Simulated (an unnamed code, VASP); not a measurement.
# One calculation of SiC, two programs

```xyz
12
Lattice="1.5691 -2.7198 0.0000 1.5691 2.7198 0.0000 0.0000 0.0000 15.4185" Properties=species:S:1:pos:R:3 pbc="T T T"
Si    1.5691    1.8132   13.2248
Si    1.5691   -1.8132    5.5155
Si    1.5691   -0.0006    8.0871
Si    1.5691    0.0006    0.3779
Si    1.5691   -1.8138   10.6576
Si    1.5691    1.8138    2.9484
C     1.5691   -0.0010   10.0191
C     1.5691    0.0010    2.3099
C     1.5691    1.8135   15.1515
C     1.5691   -1.8135    7.4422
C     1.5691   -1.8136   12.5844
C     1.5691    1.8136    4.8752
```

Change from the starting cell: volume scaled by 1.06.

Alike in both runs: task electric field gradients; functional PBE; k mesh 10 × 10 × 2; occupations fermi-dirac, width 0.02 eV; no spin polarisation.

|  | VASP | unnamed code |
| --- | --- | --- |
| version | VASP 6.6.1 | unnamed code |
| potentials or method | VASP PAW PBE potentials, release 64 (Si, C) | plane-wave PAW, scalar-relativistic |
| plane-wave cutoff (eV) | 520 | 420 |
| valence electrons in the cell | 48 | 48 |

The unnamed code gave:

* gap on the k mesh at the Fermi level (eV): 2.03
* pressure (GPa): -8.5
* traceless stress, the component that is largest in VASP (GPa): 0.24
* rms of the force components (eV/Å): 0.005
* size of Vzz on the site where it differs most (V/Å²): 0.6

Problem. Estimate VASP's values.

Solution. gap on the k mesh at the Fermi level (eV): 2.03; pressure (GPa): -8.6; traceless stress, the component that is largest in VASP (GPa): 0.24; rms of the force components (eV/Å): 0.005; size of Vzz on the site where it differs most (V/Å²): 0.4.

Atom by atom the forces differ by 0.000 eV/Å (rms over components). The functional is the same, so the differences come from potentials, cutoffs and numerics.

Time and hardware:

- unnamed code: 28 s of wall time on 1 thread of an Arm Neoverse V2, started by `dft run input.yaml --threads 1 --pin off --max-ram 2560MiB --backend cpu --events-out ev --progress --plain --runs-dir out`.

Each time is that of a single run on a host shared with other jobs, which can slow it. A time includes anything else that the run computed. The unnamed code was a development build.
